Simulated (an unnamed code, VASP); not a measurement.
## Two plane-wave programs on C

```
C
1.0
     0.00000    2.16218    3.44260
     1.24900    0.00000    3.44260
     1.24900    2.16218    0.00000
C
2
Direct
  0.19305 0.80695 0.19305
  0.80695 0.19305 0.80695
```

Alike in both runs: task single point; functional PBE; dispersion D3(BJ); k mesh 16 × 16 × 16; occupations gaussian, width 0.03 eV; no spin polarisation.

```csv
,VASP,unnamed code
version,VASP 6.6.1,unnamed code
potentials or method,"VASP PAW PBE potentials, release 64 (C)","scalar-relativistic, plane waves, PAW"
plane-wave cutoff (eV),520,520
valence electrons in the cell,8,8
```

```tsv
	VASP	unnamed code	unnamed code less VASP
gap on the k mesh at the Fermi level (eV)	none	none	-
pressure (GPa)	5.1	4.9	-0.19
traceless stress, the component that is largest in VASP (GPa)	16.32	15.92	-0.402
rms of the force components (eV/Å)	4.320	4.317	-0.0036
```

Atom by atom the forces differ by 0.004 eV/Å (rms over components). A gap of «none» marks a metal or a gap that the smearing closes.

Time and hardware:

- unnamed code: 3 s of wall time on 1 thread of an AMD EPYC 9R45 (Zen 5), started by `dft run input.yaml --threads 1 --pin off --max-ram 2048MiB --backend cpu --events-out ev --progress --plain --runs-dir out`.

Each run was timed once on a shared host, so it is rough. A time includes anything else that the run computed. The unnamed code was a development build. These times show the scale of the cost.
